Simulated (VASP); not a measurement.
A run of VASP 6.6.1 is set up as follows.

INCAR

```
SYSTEM = TiCo3
PREC     = Accurate       ! precision mode
ENCUT    = 520            ! plane-wave cutoff, eV
EDIFF    = 1E-6           ! SCF threshold, eV
ISMEAR   = 0              ! smearing method
SIGMA    = 0.1            ! smearing width, eV
LREAL    = .FALSE.        ! projectors in reciprocal space
LASPH    = .TRUE.         ! aspherical terms in the spheres
NELM     = 150            ! most SCF steps
ALGO     = Fast           ! electronic algorithm
ISIF     = 2              ! what is computed and relaxed
LWAVE    = .FALSE.        ! write WAVECAR
LCHARG   = .TRUE.         ! write CHGCAR
ISPIN    = 2              ! spin polarisation
MAGMOM   = -0.34 1.19 1.14 1.16 ! initial moments
LORBIT   = 11             ! projections on sites
LMAXMIX  = 4              ! l up to which the mixer works
GGA      = PS             ! functional
LELF     = .TRUE.         ! ELF
LVHAR    = .TRUE.       
NBANDS   = 32             ! bands
```

File KPOINTS:

```
Automatic mesh
0
G
  6 6 6
  0 0 0
```

POSCAR

```
TiCo3
1.0
    3.6591064345      0.0754268660     -0.0052925882
    0.0754268660      3.6456468905     -0.0024109302
   -0.0052925882     -0.0024109302      3.5996722567
Ti Co
1 3
Direct
    0.0075993681     -0.0237615617     -0.0192210298
    0.0298564329      0.4917147949      0.5033253057
    0.4901663622      0.0268329772      0.5525157989
    0.4890078737      0.5601020124      0.0495260390
```

Potentials or basis: VASP PAW PBE potentials, release 64 (Ti_sv, Co).

Run with:

```console
$ cat potpaw_PBE.64/Ti_sv/POTCAR potpaw_PBE.64/Co/POTCAR > POTCAR
$ mpirun -np 1 vasp_std > vasp.out
```

(1) What does it give for the largest force?

(2) What does it give for the site moments?

(3) Estimate the net moment.

(4) What does it give for the pressure?

Results:

(1) 1.808 eV/Å.

(2) Ti -0.38; Co +1.09, +1.04, +1.06 μB.

(3) 2.73 μB per cell.

(4) -7.6 GPa.

Caveat: the cell stands under tension; the PAW data sets were made with another functional, which shifts forces and pressure a little.

Timing: a run of the PBEsol single point behind this (4 atoms in its input) took 9.2 min on one MPI rank of Intel Xeon Platinum 8259CL (Skylake/Cascade Lake). The host was shared with other jobs.
